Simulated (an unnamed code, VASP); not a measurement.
# Two plane-wave programs on SnB6S8

```
B S Sn
1.0
     6.16016    0.00000    0.00000
     0.04300    6.16001    0.00000
     0.04300    0.04271    6.15986
B S Sn
6 8 1
Direct
  0.22480 0.56050 0.41520
  0.41520 0.22480 0.56050
  0.56050 0.41520 0.22480
  0.77520 0.43950 0.58480
  0.58480 0.77520 0.43950
  0.43950 0.58480 0.77520
  0.74290 0.12990 0.37950
  0.37950 0.74290 0.12990
  0.12990 0.37950 0.74290
  0.25710 0.87010 0.62050
  0.62050 0.25710 0.87010
  0.87010 0.62050 0.25710
  0.24240 0.24240 0.24240
  0.75760 0.75760 0.75760
  0.00000 0.00000 0.00000
```

Alike in both runs: task single point; functional PBE; k mesh 5 × 5 × 5; no spin polarisation.

|  | VASP | unnamed code |
| --- | --- | --- |
| version | VASP 6.6.1 | unnamed code |
| potentials or method | VASP PAW PBE potentials, release 64 (B, S, Sn_d), cutoff 500 eV | PAW plane waves |
| occupations | fermi-dirac, width 0.1 eV | fermi-dirac |
| valence electrons in the cell | 80 | 80 |

|  | VASP | unnamed code | unnamed code less VASP |
| --- | --- | --- | --- |
| pressure (GPa) | -10.9 | -10.7 | +0.13 |
| rms of the force components (eV/Å) | 1.186 | 1.181 | -0.0051 |

The unnamed code's warnings: structure snapped to symmetry.
